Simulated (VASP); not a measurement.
# Ga2AgSe4 in VASP: further runs, part 2 of 2

VASP 6.6.1. Earlier steps stand in the parts before.

### 3 Single point, PBE

The input, INCAR:

```
SYSTEM = Ga2AgSe4
PREC = Accurate ; ENCUT = 400
EDIFF = 1E-6 ; ISMEAR = 1
SIGMA = 0.15 ; LREAL = .False.
LASPH = .True. ; NELM = 120
ALGO = Normal ; ISIF = 2
LWAVE = .False. ; LCHARG = .False.
GGA = PE ; NBANDS = 40
GGA_COMPAT = .False.
```

The input, KPOINTS:

```
regular mesh
0
Gamma
  3 3 3
  0 0 0
```

The input, POSCAR:

```
Ga2AgSe4
1.0
    0.0000000000      6.0557570000     -0.0000002700
    6.0557570000      0.0000000000     -0.0000002700
    3.0278782500      3.0278782500     -5.5153722700
Ag Ga Se
1 2 4
Direct
   -0.2500562232      0.2509473673     -0.5020308448
    0.5001326533      0.5011411152     -0.0024267211
    0.2501840037      0.7511783468      0.4974686377
    0.3627162211      0.3921868554      0.7561075830
    0.6090810788      0.1223232713      0.2391820058
    0.8790251839      0.8515547950      0.7561113427
    0.1495743010      0.6383681875      0.2391649598
```

Potentials or basis: VASP PAW PBE potentials, release 64 (Ag, Ga_d, Se).

Launch:

```sh
cat potpaw_PBE.64/Ag/POTCAR potpaw_PBE.64/Ga_d/POTCAR potpaw_PBE.64/Se/POTCAR > POTCAR
mpirun -np 1 vasp_std > vasp.out
```

OUTCAR:

```text
SYSTEM = Ga2AgSe4
   PREC = Accurate
   ENCUT = 400
   EDIFF = 1E-6
   ISMEAR = 1
   LREAL = .False.
   LASPH = .True.
   NELM = 120
   ISIF = 2
   GGA = PE

 ion  position               nearest neighbor table
   1  0.750  0.251  0.498-   4 2.67   6 2.67   7 2.68   5 2.68
   2  0.500  0.501  0.998-   4 2.48   6 2.48   5 2.48   7 2.48
   3  0.250  0.751  0.497-   7 2.47   5 2.47   4 2.47   6 2.47
   4  0.363  0.392  0.756-   3 2.47   2 2.48   1 2.67
   5  0.609  0.122  0.239-   3 2.47   2 2.48   1 2.68
   6  0.879  0.852  0.756-   3 2.47   2 2.48   1 2.67
   7  0.150  0.638  0.239-   3 2.47   2 2.48   1 2.68

  LATTYP: Found a body centered tetragonal cell.
 ALAT       =     6.0557570000
 C/A-ratio  =     1.8215301572

  Lattice vectors:

 A1 = (  -3.0278782500,   3.0278787500,   5.5153720000)
 A2 = (   3.0278787500,  -3.0278782500,   5.5153720000)
 A3 = (   3.0278782500,   3.0278782500,  -5.5153722700)

Analysis of symmetry for initial positions (statically):
=====================================================================
 Subroutine PRICEL returns:
 Original cell was already a primitive cell.

 Routine SETGRP: Setting up the symmetry group for a
 body centered tetragonal supercell.

 Subroutine GETGRP returns: Found  1 space group operations
 (whereof  1 operations were pure point group operations)
 out of a pool of 16 trial point group operations.

The static configuration has the point symmetry C_1 .

Analysis of symmetry for dynamics (positions and initial velocities):
=====================================================================
 Subroutine PRICEL returns:
 Original cell was already a primitive cell.

 Routine SETGRP: Setting up the symmetry group for a
 body centered tetragonal supercell.

 Subroutine GETGRP returns: Found  1 space group operations
 (whereof  1 operations were pure point group operations)
 out of a pool of 16 trial point group operations.

The dynamic configuration has the point symmetry C_1 .

 Subroutine INISYM returns: Found  1 space group operations
 (whereof  1 operations are pure point group operations),
 and found     1 'primitive' translations

----------------------------------------------------------------------------------------

                                     Primitive cell

  volume of cell :     202.2608

  direct lattice vectors                    reciprocal lattice vectors
     0.000000000  6.055757000 -0.000000270     0.000000004  0.165132125  0.090655709
     6.055757000  0.000000000 -0.000000270     0.165132125  0.000000004  0.090655709
     3.027878250  3.027878250 -5.515372270    -0.000000008 -0.000000008 -0.181311433

  length of vectors
     6.055757000  6.055757000  6.982508480     0.188380138  0.188380138  0.181311433

  position of ions in fractional coordinates (direct lattice)
     0.749943777  0.250947367  0.497969155
     0.500132653  0.501141115  0.997573279
     0.250184004  0.751178347  0.497468638
     0.362716221  0.392186855  0.756107583
     0.609081079  0.122323271  0.239182006
     0.879025184  0.851554795  0.756111343
     0.149574301  0.638368187  0.239164960

[... 32 lines left out ...]
 ===========================================

 Found     14 irreducible k-points:

 Following reciprocal coordinates:
            Coordinates               Weight
  0.000000  0.000000  0.000000      1.000000
  0.333333 -0.000000 -0.000000      2.000000
 -0.000000 -0.333333 -0.333333      2.000000
 -0.333333 -0.000000 -0.333333      2.000000
 -0.000000  0.333333 -0.000000      2.000000
  0.333333  0.333333 -0.000000      2.000000
  0.333333 -0.333333 -0.333333      2.000000
 -0.333333 -0.333333  0.333333      2.000000
 -0.333333  0.333333 -0.333333      2.000000
 -0.333333  0.333333  0.000000      2.000000
  0.333333  0.333333  0.333333      2.000000
  0.000000  0.000000  0.333333      2.000000
 -0.333333  0.000000  0.333333      2.000000
 -0.000000  0.333333 -0.333333      2.000000
   k-points           NKPTS =     14   k-points in BZ     NKDIM =     14   number of bands    NBANDS=     40
   number of dos      NEDOS =    301   number of ions     NIONS =      7
   total plane-waves  NPLWV =  76800
   dimension x,y,z NGX =    40 NGY =   40 NGZ =   48
   dimension x,y,z NGXF=    80 NGYF=   80 NGZF=   96
   ions per type =               1   2   4
   NGX,Y,Z   is equivalent  to a cutoff of  10.98, 10.98, 11.43 a.u.
   NGXF,Y,Z  is equivalent  to a cutoff of  21.96, 21.96, 22.86 a.u.
 SYSTEM =  Ga2AgSe4
   PREC   = accura    normal or accurate (medium, high low for compatibility)
   ISTART =      0    job   : 0-new  1-cont  2-samecut
   ICHARG =      2    charge: 1-file 2-atom 10-const
   ISPIN  =      1    spin polarized calculation?
   LNONCOLLINEAR =      F non collinear calculations
   LSORBIT =      F    spin-orbit coupling
   LASPH  =      T    aspherical Exc in radial PAW
   ENCUT  =  400.0 eV  29.40 Ry    5.42 a.u.   9.88  9.88 11.39*2*pi/ulx,y,z
   NELM   =    120;   NELMIN=  2; NELMDL= -5     # of ELM steps
   EDIFF  = 0.1E-05   stopping-criterion for ELM
   LREAL  =      F    real-space projection
[... 7 lines left out ...]
   TEBEG  =    0.0;   TEEND  =   0.0 temperature during run
   PSTRESS=    0.0 pullay stress
   NELECT =      61.0000    total number of electrons
   NUPDOWN=      -1.0000    fix difference up-down
   EMIN   =  10.00;   EMAX   =-10.00  energy-range for DOS
   EFERMI =   0.00;   METHOD = LEGACY
   ISMEAR =     1;   SIGMA  =   0.15  broadening in eV -4-tet -1-fermi 0-gaus
   EFERMI_NEDOS =   21; number of points for ismear=-14 and -15
   IALGO  =     38    algorithm
   IMIX   =      4    mixing-type and parameters
     AMIX     =   0.40;   BMIX     =  1.00
     AMIX_MAG =   1.60;   BMIX_MAG =  1.00
  volume/ion in A,a.u.               =      28.89       194.99
  Fermi-wavevector in a.u.,A,eV,Ry     =   1.097861  2.074657 16.399100  1.205300
  Thomas-Fermi vector in A             =   2.234229
   LORBIT       =      0    0 simple, 1 ext, 2 COOP (PROOUT), +10 PAW based schemes
   GGA     = PE    functional components
   LHFCALC =     F    Hartree Fock is set to
   AEXX    =    0.0000 exact exchange contribution
   IVDW    =     0    specifies the selected vdW correction
   LEPSILON=     F    determine dielectric tensor
   LRPA    =     F    only Hartree local field effects (RPA)
 non-spin polarized calculation
 Methfessel and Paxton  Order N= 1 SIGMA  =   0.15
  energy-cutoff  :      400.00
  volume of cell :      202.26
 maximum number of plane-waves:      3689
   NGX = 19   NGY = 19   NGZ = 23

 number of electron      61.0000000 magnetization

 Free energy of the ion-electron system (eV)
  ---------------------------------------------------
  ext. energy  EPLUGINS =         0.00000000
  ---------------------------------------------------
  free energy    TOTEN  =       -25.16567260 eV

  energy without entropy =      -25.14118837  energy(sigma->0) =      -25.15751119

 E-fermi :   1.3557     XC(G=0):  -8.5287

 val. band max:        1.3347960840   @ k =  -0.3333   0.3333  -0.3333
 cond. band min:       1.3762929800   @ k =   0.3333  -0.0000  -0.0000
 fundamental gap:      0.0414968960
 Fermi energy:         1.3557066318

 k-point     1 :       0.0000    0.0000    0.0000
  band No.  band energies     occupation
      1     -13.0741      2.00000
      2     -13.0660      2.00000
      3     -13.0660      2.00000
      4     -12.9621      2.00000
      5     -12.9423      2.00000
      6     -12.9423      2.00000
[... 591 lines left out ...]
     39       7.9183      0.00000
     40       8.1757      0.00000

------------------------ aborting loop because EDIFF is reached ----------------------------------------

  FORCE on cell =-STRESS in cart. coord.  units (eV):
  Direction    XX          YY          ZZ          XY          YZ          ZX
  --------------------------------------------------------------------------------------
  -------------------------------------------------------------------------------------
  Total       -2.4603522     -2.4665106     -3.2691837     -0.0021734      0.0006335      0.0004073
  in kB      -19.4892970    -19.5380800    -25.8963295     -0.0172161      0.0050184      0.0032263
  external PRESSURE =     -21.6412355 kB  Pullay stress =       0.0000000 kB

 VOLUME and BASIS-vectors are now :
 -----------------------------------------------------------------------------
  energy-cutoff  :      400.00
  volume of cell :      202.26
      direct lattice vectors                 reciprocal lattice vectors
     0.000000000  6.055757000 -0.000000270     0.000000004  0.165132125  0.090655709
     6.055757000  0.000000000 -0.000000270     0.165132125  0.000000004  0.090655709
     3.027878250  3.027878250 -5.515372270    -0.000000008 -0.000000008 -0.181311433

 POSITION                                       TOTAL-FORCE (eV/Angst)
 -----------------------------------------------------------------------------------
      3.02747      6.04927     -2.74649        -0.000215     -0.000376      0.002086
      6.05532      6.04921     -5.50199         0.000350      0.000729     -0.000693
      6.05523      3.02133     -2.74372         0.000630      0.000583     -0.001414
      4.66439      4.48592     -4.17022        -0.010108      0.000238     -0.012035
      1.46497      4.41266     -1.31918         0.000036      0.009654      0.011915
      7.44622      7.61258     -4.17024         0.009753     -0.000694     -0.011922
      4.58996      1.62995     -1.31908        -0.000446     -0.010133      0.012063
 -----------------------------------------------------------------------------------
    total drift:                                0.000783      0.001617     -0.000737

  FREE ENERGIE OF THE ION-ELECTRON SYSTEM (eV)
  ---------------------------------------------------
  free  energy   TOTEN  =       -25.1656725975 eV

  energy  without entropy=      -25.1411883730  energy(sigma->0) =      -25.15751119
```

Wall time 80 s (1 thread of Intel Xeon (Emerald Rapids), shared host); peak memory 0.29 GiB.

Results:

```yaml
Free_energy: -25.1657 eV
Pressure: -2.2 GPa
Largest_force: 0.016 eV/Å
Band_gap_on_the_k_mesh: zero (an odd number of electrons rules out a gap without spin polarisation)
```

Forces in eV/Å, atoms in the order of the input:
```
Ag   0.000  0.000  0.002
Ga   0.000  0.001 -0.001
Ga   0.001  0.001 -0.001
Se  -0.010  0.000 -0.012
Se   0.000  0.010  0.012
Se   0.010 -0.001 -0.012
Se   0.000 -0.010  0.012
```

Caveat: the k points lie up to 0.39 Å⁻¹ apart, too coarse for converged energies and pressures of a metal; an odd number of electrons without spin polarisation forces a metal; a magnetic or distorted state may lie lower.

The gap in the log of VASP goes by the Fermi energy; the results here count the filled bands.